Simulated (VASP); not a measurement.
# PbSe2 (R-3m) in VASP: notebook

Aim: see how the results for PbSe2 move with the level of theory and the settings. Levels: PBE+D3(BJ), PBE. Tasks: single point.

Program: VASP 6.6.1. These are calculated values, not measurements. Logs are shortened: lines on timing, memory, paths and dates and some standing lists are left out, and cuts for length are marked.

### 1 The cell of the first run

The structure is trigonal, space group R-3m (No. 166). Conventional cell: a = 4.030 Å, b = 4.030 Å, c = 17.141 Å, α = 90.00°, β = 90.00°, γ = 120.00°. Within 3.8 Å of Pb (site symmetry -3m) lie 6 Se at 2.86 Å. Se (site symmetry 3m) has 3 Pb at 2.86 Å and 3 Se at 3.33 Å within 3.8 Å.

### 2 Single point, PBE+D3(BJ)

INCAR reads:

```
SYSTEM = PbSe2
PREC = Accurate ; ENCUT = 500
EDIFF = 1E-6 ; ISMEAR = -1
SIGMA = 0.02 ; LREAL = .False.
LASPH = .True. ; NELM = 120
ALGO = Normal ; ISIF = 2
LWAVE = .False. ; LCHARG = .True.
GGA = PE ; IVDW = 12
LELF = .True. ; LVHAR = .True.
NBANDS = 20 ; GGA_COMPAT = .False.
```

KPOINTS reads:

```
regular mesh
0
Gamma
  6 6 6
  0 0 0
```

POSCAR reads:

```
PbSe2
1.0
    2.0150468078      1.1633878169      5.7137171036
   -2.0150468078      1.1633878169      5.7137171036
    0.0000000000     -2.3267756338      5.7137171036
Pb Se
1 2
Direct
    0.0000000000      0.0000000000      0.0000000000
    0.2362761235      0.2362761235      0.2362761235
    0.7637238765      0.7637238765      0.7637238765
```

Potentials or basis: VASP PAW PBE potentials, release 64 (Pb_d, Se).

On the command line:

```
> cat potpaw_PBE.64/Pb_d/POTCAR potpaw_PBE.64/Se/POTCAR > POTCAR
> mpirun -np 1 vasp_std > vasp.out
```

OUTCAR:

```text
SYSTEM = PbSe2
   PREC = Accurate
   ENCUT = 500
   EDIFF = 1E-6
   ISMEAR = -1
   LREAL = .False.
   LASPH = .True.
   NELM = 120
   ISIF = 2
   GGA = PE
   IVDW = 12
 IVDW          = 12

 ion  position               nearest neighbor table
   1  0.000  0.000  0.000-   3 2.86   2 2.86   3 2.86   3 2.86   2 2.86   2 2.86
   2  0.236  0.236  0.236-   1 2.86   1 2.86   1 2.86
   3  0.764  0.764  0.764-   1 2.86   1 2.86   1 2.86

  LATTYP: Found a trigonal (rhomboedric) cell.
 ALAT       =     6.1693150341
 COS(alpha) =     0.7866334291

  Lattice vectors:

 A1 = (   2.0150468078,   1.1633878169,   5.7137171036)
 A2 = (  -2.0150468078,   1.1633878169,   5.7137171036)
 A3 = (   0.0000000000,  -2.3267756338,   5.7137171036)

Analysis of symmetry for initial positions (statically):
=====================================================================
 Subroutine PRICEL returns:
 Original cell was already a primitive cell.

 Routine SETGRP: Setting up the symmetry group for a
 trigonal (rhombohedral) supercell.

 Subroutine GETGRP returns: Found 12 space group operations
 (whereof 12 operations were pure point group operations)
 out of a pool of 12 trial point group operations.

The static configuration has the point symmetry D_3d.

Analysis of symmetry for dynamics (positions and initial velocities):
=====================================================================
 Subroutine PRICEL returns:
 Original cell was already a primitive cell.

 Routine SETGRP: Setting up the symmetry group for a
 trigonal (rhombohedral) supercell.

 Subroutine GETGRP returns: Found 12 space group operations
 (whereof 12 operations were pure point group operations)
 out of a pool of 12 trial point group operations.

The dynamic configuration has the point symmetry D_3d.

 Subroutine INISYM returns: Found 12 space group operations
 (whereof 12 operations are pure point group operations),
 and found     1 'primitive' translations

----------------------------------------------------------------------------------------

                                     Primitive cell

  volume of cell :      80.3673

  direct lattice vectors                    reciprocal lattice vectors
     2.015046808  1.163387817  5.713717104     0.248133194  0.143259766  0.058339138
    -2.015046808  1.163387817  5.713717104    -0.248133194  0.143259766  0.058339138
     0.000000000 -2.326775634  5.713717104     0.000000000 -0.286519532  0.058339138

  length of vectors
     6.169315034  6.169315034  6.169315034     0.292398525  0.292398525  0.292398525

  position of ions in fractional coordinates (direct lattice)
     0.000000000  0.000000000  0.000000000
     0.236276123  0.236276123  0.236276123
     0.763723877  0.763723877  0.763723877

  ion indices of the primitive-cell ions
   primitive index   ion index
                 1           1
                 2           2
                 3           3

----------------------------------------------------------------------------------------

 KPOINTS: regular mesh

Automatic generation of k-mesh.
 Grid dimensions read from file:
 generate k-points for:    6    6    6

 Generating k-lattice:

  Cartesian coordinates                     Fractional coordinates (reciprocal lattice)
     0.041355532  0.023876628  0.009723190     0.166666667  0.000000000  0.000000000
    -0.041355532  0.023876628  0.009723190     0.000000000  0.166666667  0.000000000
     0.000000000 -0.047753255  0.009723190     0.000000000  0.000000000  0.166666667

  Length of vectors
     0.048733088  0.048733088  0.048733088

  Shift w.r.t. Gamma in fractional coordinates (k-lattice)
     0.000000000  0.000000000  0.000000000

 Subroutine IBZKPT returns following result:
 ===========================================

 Found     32 irreducible k-points:

 Following reciprocal coordinates:
            Coordinates               Weight
  0.000000  0.000000  0.000000      1.000000
  0.166667  0.000000  0.000000      6.000000
  0.333333  0.000000 -0.000000      6.000000
  0.500000  0.000000  0.000000      3.000000
  0.166667  0.166667  0.000000      6.000000
  0.333333  0.166667  0.000000     12.000000
[... 16 lines left out ...]
  0.500000  0.500000  0.166667      6.000000
 -0.333333  0.500000  0.166667     12.000000
 [... further k-points ...]
   k-points           NKPTS =     32   k-points in BZ     NKDIM =     32   number of bands    NBANDS=     20
   number of dos      NEDOS =    301   number of ions     NIONS =      3
   total plane-waves  NPLWV = 110592
   dimension x,y,z NGX =    48 NGY =   48 NGZ =   48
   dimension x,y,z NGXF=    96 NGYF=   96 NGZF=   96
   ions per type =               1   2
   NGX,Y,Z   is equivalent  to a cutoff of  12.93, 12.93, 12.93 a.u.
   NGXF,Y,Z  is equivalent  to a cutoff of  25.87, 25.87, 25.87 a.u.
 SYSTEM =  PbSe2
   PREC   = accura    normal or accurate (medium, high low for compatibility)
   ISTART =      0    job   : 0-new  1-cont  2-samecut
   ICHARG =      2    charge: 1-file 2-atom 10-const
   ISPIN  =      1    spin polarized calculation?
   LNONCOLLINEAR =      F non collinear calculations
   LSORBIT =      F    spin-orbit coupling
   LASPH  =      T    aspherical Exc in radial PAW
   ENCUT  =  500.0 eV  36.75 Ry    6.06 a.u.  11.25 11.25 11.25*2*pi/ulx,y,z
   NELM   =    120;   NELMIN=  2; NELMDL= -5     # of ELM steps
   EDIFF  = 0.1E-05   stopping-criterion for ELM
   LREAL  =      F    real-space projection
   EDIFFG = 0.1E-04   stopping-criterion for IOM
   NSW    =      0    number of steps for IOM
   IBRION =     -1    ionic relax: 0-MD 1-quasi-New 2-CG
   NFREE  =      0    steps in history (QN), initial steepest desc. (CG)
   ISIF   =      2    stress and relaxation
   ISYM   =      2    0-nonsym 1-usesym 2-fastsym
   POTIM  = 0.5000    time-step for ionic-motion
   TEBEG  =    0.0;   TEEND  =   0.0 temperature during run
   PSTRESS=    0.0 pullay stress
   NELECT =      26.0000    total number of electrons
   NUPDOWN=      -1.0000    fix difference up-down
   EMIN   =  10.00;   EMAX   =-10.00  energy-range for DOS
   EFERMI =   0.00;   METHOD = LEGACY
   ISMEAR =    -1;   SIGMA  =   0.02  broadening in eV -4-tet -1-fermi 0-gaus
   EFERMI_NEDOS =   21; number of points for ismear=-14 and -15
   IALGO  =     38    algorithm
   IMIX   =      4    mixing-type and parameters
     AMIX     =   0.40;   BMIX     =  1.00
     AMIX_MAG =   1.60;   BMIX_MAG =  1.00
  volume/ion in A,a.u.               =      26.79       180.78
  Fermi-wavevector in a.u.,A,eV,Ry     =   1.123844  2.123757 17.184506  1.263026
  Thomas-Fermi vector in A             =   2.260513
   LORBIT       =      0    0 simple, 1 ext, 2 COOP (PROOUT), +10 PAW based schemes
   GGA     = PE    functional components
   LHFCALC =     F    Hartree Fock is set to
   AEXX    =    0.0000 exact exchange contribution
   IVDW    =    12    specifies the selected vdW correction
   LEPSILON=     F    determine dielectric tensor
   LRPA    =     F    only Hartree local field effects (RPA)
 non-spin polarized calculation
  energy-cutoff  :      500.00
  volume of cell :       80.37
 maximum number of plane-waves:      2061
 NGX is ok and might be reduce to    48
   NGX = 23   NGY = 23   NGZ = 23

 number of electron      26.0000001 magnetization

 Free energy of the ion-electron system (eV)
  ---------------------------------------------------
  ext. energy  EPLUGINS =         0.00000000
  ---------------------------------------------------
  free energy    TOTEN  =       -10.66303821 eV

  energy without entropy =      -10.65994219  energy(sigma->0) =      -10.66149020

 E-fermi :   4.1818     XC(G=0):  -9.5683

 val. band max:        4.1603342095   @ k =  -0.1667   0.3333   0.1667
 cond. band min:       4.2152068996   @ k =  -0.3333   0.5000   0.1667
 fundamental gap:      0.0548726901
 Fermi energy:         4.1818426996

 k-point     1 :       0.0000    0.0000    0.0000
  band No.  band energies     occupation
      1     -12.3871      2.00000
      2     -12.3871      2.00000
      3     -12.3436      2.00000
      4     -12.3110      2.00000
      5     -12.3110      2.00000
      6      -9.6301      2.00000
[... 12 lines left out ...]
     19      12.2613      0.00000
     20      12.2613      0.00000

 k-point     2 :       0.1667    0.0000    0.0000
  band No.  band energies     occupation
      1     -12.4220      2.00000
      2     -12.3729      2.00000
      3     -12.3331      2.00000
      4     -12.3202      2.00000
      5     -12.3082      2.00000
      6      -9.3856      2.00000
[... 12 lines left out ...]
     19      12.7551      0.00000
     20      12.8229      0.00000

 k-point     3 :       0.3333    0.0000   -0.0000
  band No.  band energies     occupation
      1     -12.4998      2.00000
      2     -12.3578      2.00000
      3     -12.3448      2.00000
      4     -12.2977      2.00000
      5     -12.2890      2.00000
      6      -8.7057      2.00000
[... 12 lines left out ...]
     19      12.9068      0.00000
     20      14.0778      0.00000

 k-point     4 :       0.5000    0.0000    0.0000
  band No.  band energies     occupation
      1     -12.5392      2.00000
      2     -12.3564      2.00000
      3     -12.3523      2.00000
      4     -12.2837      2.00000
      5     -12.2730      2.00000
      6      -7.9058      2.00000
[... 12 lines left out ...]
     19      13.8038      0.00000
     20      14.1818      0.00000

 k-point     5 :       0.1667    0.1667    0.0000
  band No.  band energies     occupation
      1     -12.4219      2.00000
      2     -12.3728      2.00000
      3     -12.3321      2.00000
      4     -12.3208      2.00000
      5     -12.3081      2.00000
      6      -9.3611      2.00000
[... 12 lines left out ...]
     19      12.6267      0.00000
     20      13.0409      0.00000
[... 353 lines left out ...]
      6      -7.9123      2.00000
[... 12 lines left out ...]
     19      12.7537      0.00000
     20      14.0585      0.00000

 k-point    22 :      -0.1667    0.3333    0.1667
  band No.  band energies     occupation
      1     -12.5047      2.00000
      2     -12.3866      2.00000
      3     -12.3368      2.00000
      4     -12.2968      2.00000
      5     -12.2799      2.00000
      6      -8.2597      2.00000
[... 12 lines left out ...]
     19      12.8516      0.00000
     20      13.5174      0.00000

 k-point    23 :       0.5000    0.5000    0.1667
  band No.  band energies     occupation
      1     -12.5005      2.00000
      2     -12.3570      2.00000
      3     -12.3442      2.00000
      4     -12.2966      2.00000
      5     -12.2890      2.00000
      6      -8.4574      2.00000
[... 12 lines left out ...]
     19      12.6033      0.00000
     20      13.7579      0.00000

 k-point    24 :      -0.3333    0.5000    0.1667
  band No.  band energies     occupation
      1     -12.5064      2.00000
      2     -12.3862      2.00000
      3     -12.3368      2.00000
      4     -12.2966      2.00000
      5     -12.2791      2.00000
      6      -8.0371      2.00000
[... 12 lines left out ...]
     19      12.8441      0.00000
     20      14.4043      0.00000

 [... further k-points ...]

------------------------ aborting loop because EDIFF is reached ----------------------------------------

 Edisp (eV)   -1.11014

 E8    (eV) :    -0.4979

  FORCE on cell =-STRESS in cart. coord.  units (eV):
  Direction    XX          YY          ZZ          XY          YZ          ZX
  --------------------------------------------------------------------------------------
  -------------------------------------------------------------------------------------
  Total       0.19479     0.19479     0.03906     0.00000     0.00000     0.00000
  in kB       3.88320     3.88320     0.77861     0.00000     0.00000     0.00000
  external pressure =        2.85 kB  Pullay stress =        0.00 kB

 VOLUME and BASIS-vectors are now :
 -----------------------------------------------------------------------------
  energy-cutoff  :      500.00
  volume of cell :       80.37
      direct lattice vectors                 reciprocal lattice vectors
     2.015046808  1.163387817  5.713717104     0.248133194  0.143259766  0.058339138
    -2.015046808  1.163387817  5.713717104    -0.248133194  0.143259766  0.058339138
     0.000000000 -2.326775634  5.713717104     0.000000000 -0.286519532  0.058339138

 POSITION                                       TOTAL-FORCE (eV/Angst)
 -----------------------------------------------------------------------------------
      0.00000      0.00000      0.00000         0.000000     -0.000000     -0.000000
      0.00000      0.00000      4.05004         0.000000      0.000000     -0.325353
      0.00000      0.00000     13.09111         0.000000     -0.000000      0.325353
 -----------------------------------------------------------------------------------
    total drift:                               -0.000000     -0.000000     -0.000000

  FREE ENERGIE OF THE ION-ELECTRON SYSTEM (eV)
  ---------------------------------------------------
  free  energy   TOTEN  =       -11.7731733204 eV

  energy  without entropy=      -11.7700773000  energy(sigma->0) =      -11.77162531
```

It took 94 s on 1 thread of Intel Xeon 8481C, shared host; peak memory 0.35 GiB.

What came out:

```yaml
Free_energy: -11.7732 eV
Pressure: 0.3 GPa
Largest_force: 0.325 eV/Å
Band_gap_on_the_k_mesh: zero (bands 13 and 14 overlap by 0.63 eV)
Dispersion_energy_per_atom: -0.370 eV
```

Forces on the atoms (eV/Å):
```
Pb   0.000  0.000  0.000
Se   0.000  0.000 -0.325
Se   0.000  0.000  0.325
```

Stress tensor (GPa, compression positive):
```
0.39 0.00 0.00
0.00 0.39 0.00
0.00 0.00 0.08
```

Caveat: semilocal functionals underestimate gaps, and a narrow one can read as zero; spin-orbit coupling is left out, which moves the levels of the heavy elements.

### 3 Single point, PBE, collinear spin, zero start

INCAR reads:

```
  ALGO = Normal
  EDIFF = 1E-6
  ENCUT = 500
  GGA = PE
  GGA_COMPAT = False
  ISIF = 2
  ISMEAR = -1
  ISPIN = 2
  LASPH = True
  LCHARG = True
  LELF = True
  LORBIT = 11
  LREAL = False
  LVHAR = True
  LWAVE = False
  MAGMOM = 0 0 0
  NBANDS = 24
  NELM = 200
  PREC = Accurate
  SIGMA = 0.02
```

KPOINTS reads:

```
k-points
0
Gamma
  6 6 6
```

POSCAR is that of step 2.

Potentials or basis: VASP PAW PBE potentials, release 64 (Pb_d, Se).

On the command line:

```
> cat potpaw_PBE.64/Pb_d/POTCAR potpaw_PBE.64/Se/POTCAR > POTCAR
> mpirun -np 1 vasp_std > vasp.out
```

It took 3.6 min on 1 thread of Intel Xeon (Emerald Rapids), shared host; peak memory 0.44 GiB.

It converged, with:

```yaml
Free_energy: -10.6630 eV
Pressure: 2.6 GPa
Largest_force: 0.322 eV/Å
Band_gap_on_the_k_mesh: zero (filled and empty bands overlap)
Net_moment: 0.00 μB per cell
Valence_electrons_inside_the_program's_atomic_spheres: Pb 11.91; Se 3.75
```

Forces in eV/Å, atoms in the order of the input:
```
Pb   0.000  0.000  0.000
Se   0.000  0.000 -0.322
Se   0.000  0.000  0.322
```

Stress tensor (GPa, compression positive):
```
2.71 0.00 0.00
0.00 2.71 0.00
0.00 0.00 2.38
```

Levels at points of the mesh, in eV from the Fermi level:
Spin up:
| k point | band 9 | band 10 | band 11 | band 12 | band 13 | band 14 | band 15 | band 16 | band 17 | band 18 |
| --- | --- | --- | --- | --- | --- | --- | --- | --- | --- | --- |
| (0.00, 0.00, 0.00) | -0.85 | -0.85 | -0.69 | -0.66 | -0.66 | -0.29 | 2.94 | 3.99 | 3.99 | 7.84 |
| (0.50, 0.00, 0.00) | -4.07 | -2.88 | -2.15 | -1.99 | -1.37 | 0.73 | 3.47 | 5.78 | 5.80 | 7.14 |
| (0.50, 0.50, 0.00) | -4.69 | -2.70 | -1.62 | -1.24 | -0.09 | 0.17 | 3.03 | 4.40 | 5.18 | 5.78 |
| (0.50, 0.50, 0.50) | -2.43 | -1.30 | -1.30 | -0.21 | -0.21 | 1.86 | 2.74 | 4.33 | 4.33 | 6.42 |
Spin down:
| k point | band 10 | band 11 | band 12 | band 13 | band 14 | band 15 | band 16 | band 17 |
| --- | --- | --- | --- | --- | --- | --- | --- | --- |
| (0.00, 0.00, 0.00) | -0.85 | -0.69 | -0.66 | -0.66 | -0.29 | 2.94 | 3.99 | 3.99 |
| (0.50, 0.00, 0.00) | -2.88 | -2.15 | -1.99 | -1.37 | 0.73 | 3.47 | 5.78 | 5.80 |
| (0.50, 0.50, 0.00) | -2.70 | -1.62 | -1.24 | -0.09 | 0.17 | 3.03 | 4.40 | 5.18 |
| (0.50, 0.50, 0.50) | -1.30 | -1.30 | -0.21 | -0.21 | 1.86 | 2.74 | 4.33 | 4.33 |

Caveat: semilocal functionals underestimate gaps, and a narrow one can read as zero; spin-orbit coupling is left out, which moves the levels of the heavy elements.

The gap in the log of VASP goes by the Fermi energy; the results here count the filled bands.